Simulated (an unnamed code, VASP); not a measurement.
# Ti in VASP and in the unnamed code

```
Ti
1.0
     0.00000    2.21295    1.50414
     2.21295    0.00000    1.50414
     2.21295    2.21295    0.00000
Ti
1
Direct
  0.00000 0.00000 0.00000
```

Alike in both runs: task single point; functional LDA; k mesh 22 × 22 × 22; occupations gaussian, width 0.15 eV; no spin polarisation.

```csv
,VASP,unnamed code
version,VASP 6.6.1,unnamed code
potentials or method,"VASP PAW LDA potentials, release 64 (Ti_sv), cutoff 520 eV","scalar-relativistic, plane waves, PAW"
valence electrons in the cell,12,12
```

```tsv
	VASP	unnamed code	unnamed code less VASP
gap on the k mesh at the Fermi level (eV)	none	none	-
pressure (GPa)	9.7	10.0	+0.26
traceless stress, the component that is largest in VASP (GPa)	-0.49	-0.48	+0.014
```

LDA's correlation is that of Perdew and Zunger in VASP and of Perdew and Wang (1992) in the unnamed code. A gap of «none» marks a metal or a gap that the smearing closes.

How long it took:

|  | VASP | unnamed code |
| --- | --- | --- |
| wall time | not given | 3.2 s |
| run on | 1 core | 1 thread |
| processor | Intel Xeon Platinum 8488C (Sapphire Rapids) | AMD EPYC 9R45 (Zen 5) |
| launch command | `mpirun -np 1 vasp_std > vasp.out` | `dft run input.yaml --threads 1 --pin off --max-ram 2048MiB --backend cpu --events-out ev --progress --plain --runs-dir out` |

Each run was timed once on a shared host, so it is rough. A run may also have computed things that aren't shown. The unnamed code was a development build.
